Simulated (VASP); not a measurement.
# Mo6CO in VASP: a series of runs, part 2 of 2

VASP 6.6.1.

## 3. Single point, PBE

INCAR

```
SYSTEM = Mo6CO
  PREC = Accurate
  ENCUT = 520
  EDIFF = 1E-6
  ISMEAR = 0
  SIGMA = 0.1
  LREAL = .False.
  LASPH = .True.
  NELM = 60
  ALGO = Normal
  ISIF = 2
  LWAVE = .False.
  LCHARG = .False.
  LDIPOL = .True.
  IDIPOL = 3
  DIPOL = 0.5 0.5 0.330
  GGA = PE
  NBANDS = 57
```

KPOINTS

```
Automatic mesh
0
Gamma
  6 6 1
  0 0 0
```

POSCAR

```
Mo6CO
1.0
    4.4695355114      0.0000000000      0.0000000000
   -2.2347677557      3.8707312960      0.0000000000
    0.0000000000      0.0000000000     22.2594351375
Mo C O
6 1 1
Direct
    0.6666666667      0.3333333333      0.1796990793
    0.3333333333      0.6666666667      0.2206857490
    0.0000000000      0.0000000000      0.2616724188
    0.6666666667      0.3333333333      0.2990140341
    0.3333333333      0.6666666667      0.3355214634
    0.0000000000      0.0000000000      0.3710532224
    0.1666666667      0.3333333333      0.4635982483
    0.2415879097      0.4831758193      0.5087291989
```

Potentials or basis: VASP PAW PBE potentials, release 64 (Mo_sv, C, O).

Launch:

```sh
$ cat potpaw_PBE.64/Mo_sv/POTCAR potpaw_PBE.64/C/POTCAR potpaw_PBE.64/O/POTCAR > POTCAR
$ mpirun -np 1 vasp_std > vasp.out
```

OUTCAR:

```text
SYSTEM = Mo6CO
   PREC = Accurate
   ENCUT = 520
   EDIFF = 1E-6
   ISMEAR = 0
   LREAL = .False.
   LASPH = .True.
   NELM = 60
   ISIF = 2
   GGA = PE

 ion  position               nearest neighbor table
   1  0.667  0.333  0.180-   4 2.66   2 2.74   2 2.74   2 2.74   3 3.16   3 3.16   3 3.16
   2  0.333  0.667  0.221-   5 2.56   1 2.74   1 2.74   1 2.74   3 2.74   3 2.74   3 2.74   4 3.11
                             4 3.11   4 3.11
   3  0.000  0.000  0.262-   6 2.43   4 2.71   4 2.71   4 2.71   2 2.74   2 2.74   2 2.74   5 3.06
                             5 3.06   5 3.06   1 3.16   1 3.16   1 3.16
   4  0.667  0.333  0.299-   1 2.66   5 2.71   5 2.71   5 2.71   3 2.71   3 2.71   3 2.71   6 3.04
                             6 3.04   6 3.04   2 3.11   2 3.11   2 3.11
   5  0.333  0.667  0.336-   2 2.56   6 2.70   6 2.70   6 2.70   4 2.71   4 2.71   4 2.71   3 3.06
                             3 3.06   3 3.06
   6  0.000  0.000  0.371-   7 2.43   3 2.43   5 2.70   5 2.70   5 2.70   4 3.04   4 3.04   4 3.04

   7  0.167  0.333  0.464-   8 1.16   6 2.43
   8  0.242  0.483  0.509-   7 1.16

  LATTYP: Found a hexagonal cell.
 ALAT       =     4.4695355114
 C/A-ratio  =     4.9802569150

  Lattice vectors:

 A1 = (   4.4695355114,   0.0000000000,   0.0000000000)
 A2 = (  -2.2347677557,   3.8707312960,   0.0000000000)
 A3 = (   0.0000000000,   0.0000000000,  22.2594351375)

Analysis of symmetry for initial positions (statically):
=====================================================================
 Subroutine PRICEL returns:
 Original cell was already a primitive cell.

 Routine SETGRP: Setting up the symmetry group for a
 hexagonal supercell.

 Subroutine GETGRP returns: Found  2 space group operations
 (whereof  2 operations were pure point group operations)
 out of a pool of 24 trial point group operations.

The static configuration has the point symmetry C_1h.

Analysis of symmetry for dynamics (positions and initial velocities):
=====================================================================
 Subroutine PRICEL returns:
 Original cell was already a primitive cell.

[... 143 lines left out ...]
 NGX is ok and might be reduce to    36

 dipolmoment           0.000000      0.000000     -0.697530 electrons x Angstroem

 number of electron      94.0000004 magnetization

 dipolmoment           0.000000      0.000000      0.122323 electrons x Angstroem

 Free energy of the ion-electron system (eV)
  ---------------------------------------------------
  ext. energy  EPLUGINS =         0.00000000
  ---------------------------------------------------
  free energy    TOTEN  =       -74.44702863 eV

  energy without entropy =      -74.40255103  energy(sigma->0) =      -74.42478983

 E-fermi :   0.4177     XC(G=0):  -4.8649

 val. band max:        0.4161948534   @ k =   0.0000   0.5000   0.0000
 cond. band min:       0.4256952579   @ k =   0.3333   0.1667   0.0000
 fundamental gap:      0.0095004045
 Fermi energy:         0.4176956195

 k-point     1 :       0.0000    0.0000    0.0000
  band No.  band energies     occupation
      1     -60.7309      2.00000
      2     -60.4898      2.00000
      3     -60.4544      2.00000
      4     -60.4384      2.00000
      5     -60.2892      2.00000
      6     -60.2394      2.00000
[... 769 lines left out ...]
     56       2.0366      0.00000
     57       2.2360      0.00000

------------------------ aborting loop because EDIFF is reached ----------------------------------------

 vacuum level on the upper side and lower side of the slab       (xc-potential included)         0.491        -0.759

  FORCE on cell =-STRESS in cart. coord.  units (eV):
  Direction    XX          YY          ZZ          XY          YZ          ZX
  --------------------------------------------------------------------------------------
  -------------------------------------------------------------------------------------
  Total       -5.1009164     -5.9228808     -2.9161007      0.0000000     -1.7433287      0.0000000
  in kB      -21.2221428    -24.6418902    -12.1323114      0.0000000     -7.2530439      0.0000000
  external PRESSURE =     -19.3321148 kB  Pullay stress =       0.0000000 kB

 VOLUME and BASIS-vectors are now :
 -----------------------------------------------------------------------------
  energy-cutoff  :      520.00
  volume of cell :      385.10
      direct lattice vectors                 reciprocal lattice vectors
     4.469535511  0.000000000  0.000000000     0.223736896  0.129174557  0.000000000
    -2.234767756  3.870731296  0.000000000     0.000000000  0.258349114  0.000000000
     0.000000000  0.000000000 22.259435137     0.000000000  0.000000000  0.044924770

 POSITION                                       TOTAL-FORCE (eV/Angst)
 -----------------------------------------------------------------------------------
      2.23477      1.29024      4.00000        -0.000000     -0.044964      1.507406
     -0.00000      2.58049      4.91234        -0.000000     -0.026463     -0.223577
      0.00000      0.00000      5.82468         0.000000      0.110402     -2.055448
      2.23477      1.29024      6.65588        -0.000000      0.120394     -0.585053
     -0.00000      2.58049      7.46852         0.000000      0.138157      0.419508
      0.00000      0.00000      8.25944         0.000000      0.286452      2.199699
      0.00000      1.29024     10.31944        -0.000000     -0.340924     -1.080900
      0.00000      1.87024     11.32402         0.000000     -0.243054     -0.181634
 -----------------------------------------------------------------------------------
    total drift:                                0.000000      0.000087     -0.000751

  FREE ENERGIE OF THE ION-ELECTRON SYSTEM (eV)
  ---------------------------------------------------
  free  energy   TOTEN  =       -74.4470286264 eV

  energy  without entropy=      -74.4025510302  energy(sigma->0) =      -74.42478983

 vacuum level on the upper side and lower side of the slab         5.046         3.765
```

OSZICAR:

```text
N       E                     dE             d eps       ncg     rms          rms(c)
DAV:   1     0.881472452317E+03    0.88147E+03   -0.57847E+04  2010   0.144E+03
DAV:   2    -0.355448340261E+02   -0.91702E+03   -0.89273E+03  1727   0.407E+02
DAV:   3    -0.789254119766E+02   -0.43381E+02   -0.41917E+02  1819   0.756E+01
[... 22 lines left out ...]
DAV:  26    -0.744470069766E+02   -0.25584E-04   -0.58732E-06  1460   0.929E-03    0.465E-03
DAV:  27    -0.744470155754E+02   -0.85988E-05   -0.30792E-06  1412   0.621E-03    0.119E-03
DAV:  28    -0.744470242158E+02   -0.86405E-05   -0.66952E-07  1116   0.267E-03    0.667E-04
DAV:  29    -0.744470266808E+02   -0.24650E-05   -0.17556E-07  1044   0.131E-03    0.427E-04
DAV:  30    -0.744470282532E+02   -0.15724E-05   -0.10936E-07  1028   0.899E-04    0.212E-04
DAV:  31    -0.744470286264E+02   -0.37319E-06   -0.29683E-08   956   0.482E-04
   1 F= -.74447029E+02 E0= -.74424790E+02  d E =-.444776E-01
```

stdout:

```text
POSCAR found type information on POSCAR MoC O
 POSCAR found :  3 types and       8 ions
 scaLAPACK will be used
 LDA part: xc-table for (Slater+PW92), standard interpolation
 POSCAR, INCAR and KPOINTS ok, starting setup
 FFT: planning ... GRIDC
 FFT: planning ... GRID_SOFT
 FFT: planning ... GRID
 WAVECAR not read
 entering main loop
```

Run time: 6.6 min. Hardware: 1 thread of AMD EPYC 9R45 (Zen 5), shared host; peak memory 0.61 GiB.

What came out:

```
Free energy            : -74.4470 eV
Largest force          : 2.218 eV/Å
Band gap on the k mesh : zero (filled and empty bands touch)
```

Forces in eV/Å, atoms in the order of the input:
```
Mo   0.000 -0.045  1.507
Mo   0.000 -0.026 -0.224
Mo   0.000  0.110 -2.055
Mo   0.000  0.120 -0.585
Mo   0.000  0.138  0.420
Mo   0.000  0.286  2.200
C    0.000 -0.341 -1.081
O    0.000 -0.243 -0.182
```

The gap in the log of VASP goes by the Fermi energy; the results here count the filled bands.